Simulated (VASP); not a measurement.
A run of VASP 6.6.1 is set up as follows.

File INCAR:

```
SYSTEM = ScAlN2
  PREC = Accurate
  ENCUT = 600
  EDIFF = 1E-6
  ISMEAR = 0
  SIGMA = 0.02
  LREAL = .FALSE.
  LASPH = .TRUE.
  NELM = 120
  ALGO = Normal
  ISIF = 2
  LWAVE = .FALSE.
  LCHARG = .TRUE.
  GGA = PE
  LELF = .TRUE.
  LVHAR = .TRUE.
  NBANDS = 34
  GGA_COMPAT = .FALSE.
```

KPOINTS

```
Automatic mesh
0
G
  10 10 10
  0 0 0
```

Contents of POSCAR:

```
ScAlN2
1.0
   -2.1968151594      2.1968151594      4.1968899854
    2.1968151594     -2.1968151594      4.1968899854
    2.1968151594      2.1968151594     -4.1968899854
Sc Al N
2 2 4
Direct
    0.7500000000      0.2500000000      0.5000000000
    0.0000000000      0.0000000000      0.0000000000
    0.2500000000      0.7500000000      0.5000000000
    0.5000000000      0.5000000000      0.0000000000
    0.4878549998      0.9878549998      0.5000000000
    0.0121450002      0.5121450002      0.5000000000
    0.2621450002      0.2621450002      0.0000000000
    0.7378549998      0.7378549998      0.0000000000
```

Potentials or basis: VASP PAW PBE potentials, release 64 (Sc_sv, Al, N).

Run with:

```bash
$ cat potpaw_PBE.64/Sc_sv/POTCAR potpaw_PBE.64/Al/POTCAR potpaw_PBE.64/N/POTCAR > POTCAR
$ mpirun -np 1 vasp_std > vasp.out
```

(1) Predict the largest force.

(2) Predict the pressure.

(3) What does it give for the band gap on the k mesh?

Results:

(1) 0.043 eV/Å.

(2) 0.5 GPa.

(3) 0.96 eV (least direct gap 1.05 eV).

Time and hardware: the PBE single point behind this (8 atoms in its input) took 11 min of wall time on one MPI rank of virtual AMD Turin. The host was shared with other jobs, which can slow a run.
